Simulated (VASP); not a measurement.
# InAs (F-43m) in VASP: notebook, part 2 of 2

VASP 6.6.1. The steps go on from the part before.

## (3) Single point, PBEsol

This run uses another cell than the first one, of 22.92 Å³/atom.

Contents of INCAR:

```
PREC     = Accurate       # precision mode
ENCUT    = 500            # plane-wave cutoff, eV
EDIFF    = 1E-6           # SCF threshold, eV
ISMEAR   = 0              # smearing method
SIGMA    = 0.02           # smearing width, eV
LREAL    = False          # projectors in reciprocal space
LASPH    = True           # aspherical terms in the spheres
NELM     = 120            # most SCF steps
ALGO     = Normal         # electronic algorithm
ISIF     = 2              # what is computed and relaxed
LWAVE    = False          # write WAVECAR
LCHARG   = True           # write CHGCAR
GGA      = PS             # functional
LELF     = True           # ELF
LVHAR    = True         
NBANDS   = 16             # bands
GGA_COMPAT= False
```

Contents of KPOINTS:

```
Automatic mesh
0
Gamma
  10 10 10
```

Contents of POSCAR:

```
InAs
1.0
    0.0000000000      2.8405918195      2.8405918195
    2.8405918195      0.0000000000      2.8405918195
    2.8405918195      2.8405918195      0.0000000000
In As
1 1
Direct
    0.0000000000      0.0000000000      0.0000000000
    0.2500000000      0.2500000000      0.2500000000
```

Potentials or basis: VASP PAW PBE potentials, release 64 (In_d, As).

The run is started by

```bash
$ cat potpaw_PBE.64/In_d/POTCAR potpaw_PBE.64/As/POTCAR > POTCAR
$ mpirun -np 1 vasp_std > vasp.out
```

OUTCAR:

```text
PREC = Accurate
   ENCUT = 500
   EDIFF = 1E-6
   ISMEAR = 0
   LREAL = False
   LASPH = True
   NELM = 120
   ISIF = 2
   GGA = PS

 ion  position               nearest neighbor table
   1  0.000  0.000  0.000-   2 2.46   2 2.46   2 2.46   2 2.46
   2  0.250  0.250  0.250-   1 2.46   1 2.46   1 2.46   1 2.46

  LATTYP: Found a face centered cubic cell.
 ALAT       =     5.6811836390

  Lattice vectors:

 A1 = (   0.0000000000,   2.8405918195,   2.8405918195)
 A2 = (   2.8405918195,   0.0000000000,   2.8405918195)
 A3 = (   2.8405918195,   2.8405918195,   0.0000000000)

Analysis of symmetry for initial positions (statically):
=====================================================================
 Subroutine PRICEL returns:
 Original cell was already a primitive cell.

 Routine SETGRP: Setting up the symmetry group for a
 face centered cubic supercell.

 Subroutine GETGRP returns: Found 24 space group operations
 (whereof 24 operations were pure point group operations)
 out of a pool of 48 trial point group operations.

The static configuration has the point symmetry T_d .

Analysis of symmetry for dynamics (positions and initial velocities):
=====================================================================
 Subroutine PRICEL returns:
 Original cell was already a primitive cell.

 Routine SETGRP: Setting up the symmetry group for a
 face centered cubic supercell.

 Subroutine GETGRP returns: Found 24 space group operations
 (whereof 24 operations were pure point group operations)
 out of a pool of 48 trial point group operations.

The dynamic configuration has the point symmetry T_d .

 Subroutine INISYM returns: Found 24 space group operations
 (whereof 24 operations are pure point group operations),
 and found     1 'primitive' translations

----------------------------------------------------------------------------------------

                                     Primitive cell

[... 104 lines left out ...]
   EFERMI =   0.00;   METHOD = LEGACY
   ISMEAR =     0;   SIGMA  =   0.02  broadening in eV -4-tet -1-fermi 0-gaus
   EFERMI_NEDOS =   21; number of points for ismear=-14 and -15
   IALGO  =     38    algorithm
   IMIX   =      4    mixing-type and parameters
     AMIX     =   0.40;   BMIX     =  1.00
     AMIX_MAG =   1.60;   BMIX_MAG =  1.00
  volume/ion in A,a.u.               =      22.92       154.68
  Fermi-wavevector in a.u.,A,eV,Ry     =   1.198800  2.265404 19.553233  1.437122
  Thomas-Fermi vector in A             =   2.334680
   LORBIT       =      0    0 simple, 1 ext, 2 COOP (PROOUT), +10 PAW based schemes
   GGA     = PS    functional components
   LHFCALC =     F    Hartree Fock is set to
   AEXX    =    0.0000 exact exchange contribution
   IVDW    =     0    specifies the selected vdW correction
   LEPSILON=     F    determine dielectric tensor
   LRPA    =     F    only Hartree local field effects (RPA)
 non-spin polarized calculation
 Gauss-broadening in eV      SIGMA  =   0.02
  energy-cutoff  :      500.00
  volume of cell :       45.84
 maximum number of plane-waves:      1211
 NGX is ok and might be reduce to    30

 number of electron      17.9999990 magnetization

 Free energy of the ion-electron system (eV)
  ---------------------------------------------------
  ext. energy  EPLUGINS =         0.00000000
  ---------------------------------------------------
  free energy    TOTEN  =        -7.97092971 eV

  energy without entropy =       -7.97092971  energy(sigma->0) =       -7.97092971

 E-fermi :   6.5948     XC(G=0): -10.1267

 val. band max:        6.5029234652   @ k =   0.0000   0.0000   0.0000
 cond. band min:       7.1627065367   @ k =   0.0000   0.0000   0.0000
 fundamental gap:      0.6597830715
 Fermi energy:         6.5947620463

 k-point     1 :       0.0000    0.0000    0.0000
  band No.  band energies     occupation
      1      -8.3847      2.00000
      2      -8.3847      2.00000
      3      -8.3847      2.00000
      4      -8.1550      2.00000
      5      -8.1550      2.00000
      6      -6.7997      2.00000
[... 433 lines left out ...]
      3      -8.2646      2.00000
      4      -8.2151      2.00000
      5      -8.1231      2.00000
      6      -4.7404      2.00000
[... 8 lines left out ...]
     15      18.1002      0.00000
     16      19.5753      0.00000

 [... further k-points ...]
[... 5 lines left out ...]
  --------------------------------------------------------------------------------------
  -------------------------------------------------------------------------------------
  Total        5.4151733      5.4151733      5.4151733     -0.0000000     -0.0000000      0.0000000
  in kB      189.2633170    189.2633170    189.2633170     -0.0000000     -0.0000000      0.0000000
  external PRESSURE =     189.2633170 kB  Pullay stress =       0.0000000 kB

 VOLUME and BASIS-vectors are now :
 -----------------------------------------------------------------------------
  energy-cutoff  :      500.00
  volume of cell :       45.84
      direct lattice vectors                 reciprocal lattice vectors
     0.000000000  2.840591820  2.840591820    -0.176019658  0.176019658  0.176019658
     2.840591820  0.000000000  2.840591820     0.176019658 -0.176019658  0.176019658
     2.840591820  2.840591820  0.000000000     0.176019658  0.176019658 -0.176019658

 POSITION                                       TOTAL-FORCE (eV/Angst)
 -----------------------------------------------------------------------------------
      0.00000      0.00000      0.00000         0.000000      0.000000      0.000000
      1.42030      1.42030      1.42030        -0.000000     -0.000000     -0.000000
 -----------------------------------------------------------------------------------
    total drift:                               -0.000000     -0.000000     -0.000000

  FREE ENERGIE OF THE ION-ELECTRON SYSTEM (eV)
  ---------------------------------------------------
  free  energy   TOTEN  =        -7.9709297095 eV

  energy  without entropy=       -7.9709297095  energy(sigma->0) =       -7.97092971
```

stdout:

```text
POSCAR found type information on POSCAR InAs
 POSCAR found :  2 types and       2 ions
 scaLAPACK will be used
 -----------------------------------------------------------------------------
|                                                                             |
|                                                                             |
|     You enforced a specific xc type in the INCAR file but a different       |
|     I HOPE YOU KNOW WHAT YOU ARE DOING!                                     |
|                                                                             |
 -----------------------------------------------------------------------------

 LDA part: xc-table for (Slater+PW92), standard interpolation
 POSCAR, INCAR and KPOINTS ok, starting setup
 FFT: planning ... GRIDC
 FFT: planning ... GRID_SOFT
 FFT: planning ... GRID
 WAVECAR not read
 entering main loop
```

Run time: 20 s. Hardware: 1 thread of Intel Xeon 8481C, shared host; peak memory 0.19 GiB.

What came out:

* Free energy: -7.9709 eV
* Pressure: 18.9 GPa
* Band gap on the k mesh: 0.66 eV

Levels at points of the mesh, in eV from the valence-band top:
```csv
k point,band 6,band 7,band 8,band 9,band 10,band 11,band 12,band 13
"(0.00, 0.00, 0.00)",-13.30,0.00,0.00,0.00,0.66,3.88,3.88,3.88
"(0.50, 0.00, 0.00)",-11.12,-6.94,-1.32,-1.32,1.28,4.66,4.66,6.77
"(0.50, 0.50, 0.00)",-10.36,-6.81,-3.07,-3.07,1.07,1.90,10.39,10.55
```

Caveat: the cell stands under pressure; semilocal functionals underestimate gaps, and a narrow one can read as zero; the PAW data sets were made with another functional, which shifts forces and pressure a little; spin-orbit coupling is left out, which moves the levels of the heavy elements. A k mesh can miss the band edges.

The gap in the log of VASP goes by the Fermi energy; the results here count the filled bands.